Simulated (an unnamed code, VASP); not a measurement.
**Zn in VASP and in the unnamed code**

```
CELL_PARAMETERS angstrom
0.00000 2.73837 2.73837
2.73837 0.00000 2.73837
2.73837 2.73837 0.00000
ATOMIC_POSITIONS crystal
Zn 0.12500 0.12500 0.12500
Zn 0.87500 0.87500 0.87500
```

Alike in both runs: task relaxation of cell and atoms; functional revPBE; k mesh 10 × 10 × 10; occupations fermi-dirac, width 0.1 eV; no spin polarisation.

|  | VASP | unnamed code |
| --- | --- | --- |
| version | VASP 6.6.1 | unnamed code |
| potentials or method | VASP PAW PBE potentials, release 64 (Zn), cutoff 600 eV | plane waves (420 eV) with PAW, scalar-relativistic |
| valence electrons in the cell | 24 | 24 |

```csv
,VASP,unnamed code,unnamed code less VASP
relaxed volume (Å³/atom),26.23,26.08,-0.153
relaxed cell length with the largest relative difference (Å),4.202,4.194,-0.0082
```

VASP's potentials were made for PBE, not for revPBE.

Noted on VASP's run: the volume moved by over 15 %.

Run times:

- unnamed code: 8.4 s of wall time on 2 threads of an Arm Neoverse V1.

Each run was timed once on a host shared with other jobs, which can slow it. The unnamed code's time covers its whole relaxation, of 8 steps. The unnamed code was a development build. These times show the scale of the cost.
